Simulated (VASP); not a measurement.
MgSi6O16 (a cell with a defect): single point with PBE

System: MgSi6O16 (a cell with a defect).

```
Si Mg O
1.0
     0.00000    5.08139    7.09441
     5.08139    0.00000    7.09441
     5.08139    5.08139    0.00000
Si Mg O
6 1 16
Direct
  0.23769 0.25833 0.44666
  0.75394 0.76998 0.92274
  0.57502 0.15987 0.61593
  0.44219 0.82151 0.37669
  0.91808 0.33089 0.88456
  0.02714 0.99305 0.27399
  0.44932 0.51750 0.85402
  0.09831 0.22603 0.68414
  0.59461 0.75824 0.15103
  0.50043 0.30502 0.75720
  0.06947 0.81764 0.18697
  0.39698 0.28467 0.47899
  0.89967 0.82224 0.90217
  0.20953 0.89050 0.39018
  0.71183 0.35215 0.93653
  0.03159 0.17758 0.08840
  0.52578 0.64418 0.57239
  0.40825 0.02627 0.38305
  0.88049 0.54894 0.85099
  0.28063 0.72705 0.04509
  0.80093 0.08849 0.43786
  0.10514 0.43032 0.27933
  0.59419 0.94481 0.75218
```

```yaml
Program: VASP 6.6.1
Task: single point
Functional: PBE
Potentials_or_basis: VASP PAW PBE potentials, release 64 (Si, Mg, O)
Cutoff: 520 eV
k_mesh: 1 × 1 × 1
Occupations: fermi-dirac, width 0.01 eV
Spin: no spin polarisation
Dipole_correction: no
Charge: -4
Further_INCAR_settings: ALGO = Normal; EDIFF = 1e-06; NBANDS = 78; NELECT = 126.0
```

```yaml
Largest_force: 0.170 eV/Å
```

Forces on the atoms (eV/Å):
```
Si  -0.010  0.120 -0.011
Si  -0.028 -0.028 -0.136
Si  -0.062 -0.025  0.030
Si  -0.018 -0.046  0.008
Si  -0.019  0.031  0.056
Si   0.066  0.021 -0.003
Mg  -0.026  0.012  0.016
O   -0.011 -0.003  0.021
O   -0.008 -0.010  0.015
O    0.103  0.019  0.042
O    0.068 -0.044 -0.114
O   -0.006 -0.005 -0.021
O    0.017  0.055  0.134
O   -0.011  0.010  0.026
O    0.032 -0.062 -0.074
O   -0.004 -0.013  0.010
O    0.020  0.090 -0.062
O    0.020 -0.011  0.004
O    0.017 -0.001  0.000
O   -0.149  0.034  0.074
O    0.012 -0.001 -0.019
O    0.002 -0.149  0.021
O   -0.005  0.007 -0.018
```

Levels at points of the mesh, in eV from the Fermi level:
```
           k point  band 60  band 61  band 62  band 63  band 64  band 65  band 66  band 67
(0.00, 0.00, 0.00)    -0.89    -0.76    -0.73    -0.25     3.25     3.37     6.07     6.44
```

Run time: 84 s on 1 thread of Intel Xeon 8481C (shared host), peak memory 0.56 GiB.

Caveat: the k points lie up to 0.98 Å⁻¹ apart, too coarse for converged energies, forces and pressures; the cell carries a net charge on a neutralising background, which shifts energy and pressure; the cell is charged against a uniform background, so pressure and absolute levels hang on convention.
